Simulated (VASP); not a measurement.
# Cr (Im-3m) in VASP: a series of runs, part 2 of 3

VASP 6.6.1. Earlier steps stand in the parts before.

## Step 3: Single point, revPBE (11.26 Å³/atom)

This run uses another cell than the first one, of 11.26 Å³/atom.

INCAR reads:

```
PREC = Accurate
ENCUT = 500
EDIFF = 1E-6
ISMEAR = -1
SIGMA = 0.1
LREAL = False
LASPH = True
NELM = 120
ALGO = Normal
ISIF = 2
LWAVE = False
LCHARG = False
GGA = RE
NBANDS = 12
GGA_COMPAT = False
```

KPOINTS reads:

```
regular mesh
0
Gamma
  25 25 25
```

POSCAR reads:

```
Cr
1.0
   -1.4120016387      1.4120016387      1.4120016387
    1.4120016387     -1.4120016387      1.4120016387
    1.4120016387      1.4120016387     -1.4120016387
Cr
1
Direct
    0.0000000000      0.0000000000      0.0000000000
```

Potentials or basis: VASP PAW PBE potentials, release 64 (Cr_pv).

Run with:

```
$ cat potpaw_PBE.64/Cr_pv/POTCAR > POTCAR
$ mpirun -np 1 vasp_std > vasp.out
```

OUTCAR:

```text
PREC = Accurate
   ENCUT = 500
   EDIFF = 1E-6
   ISMEAR = -1
   LREAL = False
   LASPH = True
   NELM = 120
   ISIF = 2
   GGA = RE

 ion  position               nearest neighbor table
   1  0.000  0.000  0.000-

  LATTYP: Found a body centered cubic cell.
 ALAT       =     2.8240032774

  Lattice vectors:

 A1 = (  -1.4120016387,   1.4120016387,   1.4120016387)
 A2 = (   1.4120016387,  -1.4120016387,   1.4120016387)
 A3 = (   1.4120016387,   1.4120016387,  -1.4120016387)

Analysis of symmetry for initial positions (statically):
=====================================================================
 Subroutine PRICEL returns:
 Original cell was already a primitive cell.

 Routine SETGRP: Setting up the symmetry group for a
 body centered cubic supercell.

 Subroutine GETGRP returns: Found 48 space group operations
 (whereof 48 operations were pure point group operations)
 out of a pool of 48 trial point group operations.

The static configuration has the point symmetry O_h .

Analysis of symmetry for dynamics (positions and initial velocities):
=====================================================================
 Subroutine PRICEL returns:
 Original cell was already a primitive cell.

 Routine SETGRP: Setting up the symmetry group for a
 body centered cubic supercell.

 Subroutine GETGRP returns: Found 48 space group operations
 (whereof 48 operations were pure point group operations)
 out of a pool of 48 trial point group operations.

The dynamic configuration has the point symmetry O_h .

 Subroutine INISYM returns: Found 48 space group operations
 (whereof 48 operations are pure point group operations),
 and found     1 'primitive' translations

----------------------------------------------------------------------------------------

                                     Primitive cell

  volume of cell :      11.2607

  direct lattice vectors                    reciprocal lattice vectors
    -1.412001639  1.412001639  1.412001639     0.000000000  0.354107238  0.354107238
     1.412001639 -1.412001639  1.412001639     0.354107238  0.000000000  0.354107238
     1.412001639  1.412001639 -1.412001639     0.354107238  0.354107238  0.000000000

  length of vectors
     2.445658579  2.445658579  2.445658579     0.500783258  0.500783258  0.500783258

  position of ions in fractional coordinates (direct lattice)
     0.000000000  0.000000000  0.000000000

  ion indices of the primitive-cell ions
   primitive index   ion index
                 1           1

----------------------------------------------------------------------------------------

 KPOINTS: regular mesh

Automatic generation of k-mesh.
 Grid dimensions read from file:
 generate k-points for:   25   25   25

 Generating k-lattice:

  Cartesian coordinates                     Fractional coordinates (reciprocal lattice)
     0.000000000  0.014164290  0.014164290     0.040000000  0.000000000  0.000000000
     0.014164290  0.000000000  0.014164290     0.000000000  0.040000000  0.000000000
     0.014164290  0.014164290  0.000000000     0.000000000  0.000000000  0.040000000

  Length of vectors
     0.020031330  0.020031330  0.020031330

  Shift w.r.t. Gamma in fractional coordinates (k-lattice)
     0.000000000  0.000000000  0.000000000

 Subroutine IBZKPT returns following result:
 ===========================================

 Found    455 irreducible k-points:

 Following reciprocal coordinates:
            Coordinates               Weight
  0.000000  0.000000  0.000000      1.000000
  0.040000  0.000000  0.000000     12.000000
  0.080000  0.000000  0.000000     12.000000
  0.120000  0.000000  0.000000     12.000000
  0.160000  0.000000  0.000000     12.000000
  0.200000  0.000000  0.000000     12.000000
[... 16 lines left out ...]
  0.400000  0.040000  0.000000     48.000000
  0.440000  0.040000  0.000000     48.000000
 [... further k-points ...]
   k-points           NKPTS =    455   k-points in BZ     NKDIM =    455   number of bands    NBANDS=     12
   number of dos      NEDOS =    301   number of ions     NIONS =      1
   total plane-waves  NPLWV =   5832
   dimension x,y,z NGX =    18 NGY =   18 NGZ =   18
   dimension x,y,z NGXF=    36 NGYF=   36 NGZF=   36
   ions per type =               1
   NGX,Y,Z   is equivalent  to a cutoff of  12.24, 12.24, 12.24 a.u.
   NGXF,Y,Z  is equivalent  to a cutoff of  24.47, 24.47, 24.47 a.u.
 SYSTEM =  unknown system
   PREC   = accura    normal or accurate (medium, high low for compatibility)
   ISTART =      0    job   : 0-new  1-cont  2-samecut
   ICHARG =      2    charge: 1-file 2-atom 10-const
   ISPIN  =      1    spin polarized calculation?
   LNONCOLLINEAR =      F non collinear calculations
   LSORBIT =      F    spin-orbit coupling
   LASPH  =      T    aspherical Exc in radial PAW
   ENCUT  =  500.0 eV  36.75 Ry    6.06 a.u.   4.46  4.46  4.46*2*pi/ulx,y,z
   NELM   =    120;   NELMIN=  2; NELMDL= -5     # of ELM steps
   EDIFF  = 0.1E-05   stopping-criterion for ELM
   LREAL  =      F    real-space projection
   EDIFFG = 0.1E-04   stopping-criterion for IOM
   NSW    =      0    number of steps for IOM
   IBRION =     -1    ionic relax: 0-MD 1-quasi-New 2-CG
   NFREE  =      0    steps in history (QN), initial steepest desc. (CG)
   ISIF   =      2    stress and relaxation
   ISYM   =      2    0-nonsym 1-usesym 2-fastsym
   POTIM  = 0.5000    time-step for ionic-motion
   TEBEG  =    0.0;   TEEND  =   0.0 temperature during run
   PSTRESS=    0.0 pullay stress
   NELECT =      12.0000    total number of electrons
   NUPDOWN=      -1.0000    fix difference up-down
   EMIN   =  10.00;   EMAX   =-10.00  energy-range for DOS
   EFERMI =   0.00;   METHOD = LEGACY
   ISMEAR =    -1;   SIGMA  =   0.10  broadening in eV -4-tet -1-fermi 0-gaus
   EFERMI_NEDOS =   21; number of points for ismear=-14 and -15
   IALGO  =     38    algorithm
   IMIX   =      4    mixing-type and parameters
     AMIX     =   0.40;   BMIX     =  1.00
     AMIX_MAG =   1.60;   BMIX_MAG =  1.00
  volume/ion in A,a.u.               =      11.26        75.99
  Fermi-wavevector in a.u.,A,eV,Ry     =   1.672169  3.159940 38.043898  2.796148
  Thomas-Fermi vector in A             =   2.757363
   LORBIT       =      0    0 simple, 1 ext, 2 COOP (PROOUT), +10 PAW based schemes
   GGA     = RE    functional components
   LHFCALC =     F    Hartree Fock is set to
   AEXX    =    0.0000 exact exchange contribution
   IVDW    =     0    specifies the selected vdW correction
   LEPSILON=     F    determine dielectric tensor
   LRPA    =     F    only Hartree local field effects (RPA)
 non-spin polarized calculation
  energy-cutoff  :      500.00
  volume of cell :       11.26
 maximum number of plane-waves:       321
 NGX is ok and might be reduce to    18

 number of electron      12.0000009 magnetization

 Free energy of the ion-electron system (eV)
  ---------------------------------------------------
  ext. energy  EPLUGINS =         0.00000000
  ---------------------------------------------------
  free energy    TOTEN  =        -9.09832403 eV

  energy without entropy =       -9.07414782  energy(sigma->0) =       -9.08623592

 E-fermi :  11.4276     XC(G=0): -13.7383

 val. band max:       11.4257950350   @ k =   0.1200   0.0800   0.0000
 cond. band min:      11.4278369925   @ k =   0.0800   0.0800   0.0400
 fundamental gap:      0.0020419575
 Fermi energy:        11.4276446088

 k-point     1 :       0.0000    0.0000    0.0000
  band No.  band energies     occupation
      1     -31.3174      2.00000
      2     -31.3174      2.00000
      3     -31.3174      2.00000
      4       3.4664      2.00000
      5      10.4804      1.99985
      6      10.4804      1.99985
      7      10.4804      1.99985
      8      12.6125      0.00001
      9      12.6125      0.00001
     10      18.5834      0.00000
     11      33.9107      0.00000
     12      33.9107      0.00000
[... 331 lines left out ...]
 k-point    24 :       0.4400    0.0400    0.0000
  band No.  band energies     occupation
      1     -32.2856      2.00000
      2     -31.6263      2.00000
      3     -31.3308      2.00000
      4       6.9122      2.00000
      5       8.9078      2.00000
      6      12.0653      0.00340
      7      12.6153      0.00001
      8      13.1230      0.00000
      9      14.4440      0.00000
     10      18.5733      0.00000
     11      21.9492      0.00000
     12      28.7195      0.00000

 [... further k-points ...]

------------------------ aborting loop because EDIFF is reached ----------------------------------------

  FORCE on cell =-STRESS in cart. coord.  units (eV):
  Direction    XX          YY          ZZ          XY          YZ          ZX
  --------------------------------------------------------------------------------------
  -------------------------------------------------------------------------------------
  Total        0.7234215      0.7234215      0.7234215      0.0000000     -0.0000000      0.0000000
  in kB      102.9286802    102.9286802    102.9286802      0.0000000     -0.0000000      0.0000000
  external PRESSURE =     102.9286802 kB  Pullay stress =       0.0000000 kB

 VOLUME and BASIS-vectors are now :
 -----------------------------------------------------------------------------
  energy-cutoff  :      500.00
  volume of cell :       11.26
      direct lattice vectors                 reciprocal lattice vectors
    -1.412001639  1.412001639  1.412001639     0.000000000  0.354107238  0.354107238
     1.412001639 -1.412001639  1.412001639     0.354107238  0.000000000  0.354107238
     1.412001639  1.412001639 -1.412001639     0.354107238  0.354107238  0.000000000

 POSITION                                       TOTAL-FORCE (eV/Angst)
 -----------------------------------------------------------------------------------
      0.00000      0.00000      0.00000        -0.000000     -0.000000     -0.000000
 -----------------------------------------------------------------------------------
    total drift:                                0.000000      0.000000      0.000000

  FREE ENERGIE OF THE ION-ELECTRON SYSTEM (eV)
  ---------------------------------------------------
  free  energy   TOTEN  =        -9.0983240266 eV

  energy  without entropy=       -9.0741478204  energy(sigma->0) =       -9.08623592
```

OSZICAR:

```text
N       E                     dE             d eps       ncg     rms          rms(c)
DAV:   1     0.774709877389E+02    0.77471E+02   -0.69381E+03 11060   0.117E+03
DAV:   2    -0.952655101770E+01   -0.86998E+02   -0.83732E+02 11144   0.291E+02
DAV:   3    -0.106710538924E+02   -0.11445E+01   -0.11390E+01 12084   0.401E+01
DAV:   4    -0.106769706887E+02   -0.59168E-02   -0.59165E-02 11604   0.287E+00
DAV:   5    -0.106770399346E+02   -0.69246E-04   -0.69245E-04 11900   0.286E-01    0.131E+01
DAV:   6    -0.912210378000E+01    0.15549E+01   -0.40083E+00 11436   0.342E+01    0.186E+00
DAV:   7    -0.910726013718E+01    0.14844E-01   -0.40805E-02 11280   0.254E+00    0.102E+00
DAV:   8    -0.909831206969E+01    0.89481E-02   -0.25435E-03 11664   0.780E-01    0.138E-01
DAV:   9    -0.909835015469E+01   -0.38085E-04   -0.45596E-04 11064   0.331E-01    0.451E-02
DAV:  10    -0.909832993001E+01    0.20225E-04   -0.26213E-05 11904   0.919E-02    0.963E-03
DAV:  11    -0.909832399074E+01    0.59393E-05   -0.32051E-07  6660   0.878E-03    0.208E-03
DAV:  12    -0.909832402664E+01   -0.35891E-07   -0.61021E-08  5552   0.362E-03
   1 F= -.90983240E+01 E0= -.90862359E+01  d E =-.241762E-01
```

Wall time 47 s (1 thread of Intel Xeon 8481C, shared host); peak memory 0.17 GiB.

Results:

| Property | Result |
| --- | --- |
| Free energy | -9.0983 eV |
| Pressure | 10.3 GPa |
| Band gap on the k mesh | zero (bands 6 and 7 overlap by 3.42 eV) |

Caveat: the cell stands under pressure; the PAW data sets were made with another functional, which shifts forces and pressure a little; the run has no spin polarisation. Spin polarisation is off, so any magnetic state and its effect on volume and gap are missing.

[end of part 2 of 3]
